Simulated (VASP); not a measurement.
The system is NdS5.

```xyz
6
Lattice="0.0000 4.0971 4.0971 4.0971 0.0000 4.0971 4.0971 4.0971 0.0000" Properties=species:S:1:pos:R:3 pbc="T T T"
Nd    0.0000    0.0000    0.0000
S     2.0485    2.0485    2.0485
S     3.0828    5.1113    3.0828
S     3.0828    3.0828    5.1113
S     5.1113    5.1113    5.1113
S     5.1113    3.0828    3.0828
```

```yaml
Program: VASP 6.6.1
Task: relaxation of cell and atoms
Functional: PBE
Potentials_or_basis: VASP PAW PBE potentials, release 64 (Nd, S)
Cutoff: 600 eV
k_mesh: 4 × 4 × 4
Occupations: gaussian, width 0.1 eV
Spin: no spin polarisation
```

At the start: pressure -12.1 GPa; volume 22.92 Å³/atom.

Where does the relaxation end?

Over 7 steps the energy falls by 276.5 meV/atom and the volume is 17.36 Å³/atom (-24.3 %); space group F-43m (No. 216, to 0.05 Å).

Step by step:
| step | energy change (eV) | largest force (eV/Å) | pressure (GPa) | volume (Å³) |
| --- | --- | --- | --- | --- |
| 1 | 0.0000 | 0.1260 | -12.13 | 137.54 |
| 2 | -1.6441 | 0.2030 | -1.32 | 105.82 |
| 3 | -1.6516 | 0.2068 | 0.00 | 104.12 |
| 4 | -1.6512 | 0.2083 | 0.65 | 103.52 |
| 5 | -1.6571 | 0.0849 | -0.50 | 104.58 |
| 6 | -1.6571 | 0.0833 | -0.34 | 104.59 |
| 7 | -1.6589 | 0.0207 | 0.20 | 104.14 |

Final structure:
```xyz
6
Lattice="0.0000 3.7342 3.7342 3.7342 0.0000 3.7342 3.7342 3.7342 0.0000" Properties=species:S:1:pos:R:3 pbc="T T T"
Nd    0.0000    3.7342    3.7342
S     1.8671    1.8671    1.8671
S     2.7973    4.6710    2.7973
S     2.7973    2.7973    4.6710
S     4.6710    4.6710    4.6710
S     4.6710    2.7973    2.7973
```

Caveat: the electronic state changed during the relaxation; the volume moved by over 15 % at a fixed basis, so the end points are rough; the run has no spin polarisation; without U or exact exchange the f levels are misplaced, which can close gaps and shift moments and volumes.

Time and hardware: the PBE cell relaxation behind this (6 atoms in its input) took 14 min (wall time) on one MPI rank of Intel Xeon Platinum 8559C (Emerald Rapids). The command was `mpirun -np 1 vasp_std > vasp.out`. The host was shared, so the time is rough.
